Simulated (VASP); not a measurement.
Wanted: the native input for a VASP 6.6.1 run.

| Item | Value |
| --- | --- |
| Task | single point |
| Functional | PBE |
| Potentials or basis | VASP PAW PBE potentials, release 64 (Al, In_d, As) |
| Cutoff | 520 eV |
| k mesh | 8 × 4 × 4 |
| Occupations | gaussian, width 0.02 eV |
| Spin | no spin polarisation |
| Dipole correction | no |
| Further INCAR settings | ALGO = Normal; EDIFF = 1e-07; NBANDS = 31 |

The structure of Al3InAs4 lies in POSCAR:

```
Al3InAs4
1.0
    4.1269293432      0.0000000000      0.0000000000
    0.0000000000      4.1296908240      5.8385457507
    0.0000000000     -4.1296908240      5.8385457507
Al In As
3 1 4
Direct
    0.0000000000      1.0000502251      1.0000502251
    0.5000000000      0.5005479424      0.9991985286
    0.5000000000      0.9991985286      0.5005479424
    0.0000000000      0.5007006378      0.5007006378
    0.0000000000      0.8911227425      0.3697221394
    0.5000000000      0.3635939016      0.3635939016
    0.0000000000      0.3697221394      0.8911227425
    0.5000000000      0.8750638826      0.8750638826
```

These files were run (other wordings do the same):

INCAR

```
SYSTEM = Al3InAs4
  PREC = Accurate
  ENCUT = 520
  EDIFF = 1E-7
  ISMEAR = 0
  SIGMA = 0.02
  LREAL = .False.
  LASPH = .True.
  NELM = 80
  ALGO = Normal
  ISIF = 2
  LWAVE = .False.
  LCHARG = .False.
  GGA = PE
  NBANDS = 31
```

KPOINTS

```
regular mesh
0
Gamma
  8 4 4
  0 0 0
```

Potentials or basis: VASP PAW PBE potentials, release 64 (Al, In_d, As).

Command:

```sh
$ cat potpaw_PBE.64/Al/POTCAR potpaw_PBE.64/In_d/POTCAR potpaw_PBE.64/As/POTCAR > POTCAR
$ mpirun -np 1 vasp_std > vasp.out
```

It gave:

```yaml
Pressure: 0.1 GPa
Largest_force: 0.008 eV/Å
Band_gap_on_the_k_mesh: 0.97 eV
```

Caveat: spin-orbit coupling is left out, which moves the levels of the heavy elements.

It took 2.1 min on 1 thread of Intel(R) Xeon(R) 6975P-C (Granite Rapids), with other jobs on the host, peak memory 0.41 GiB.
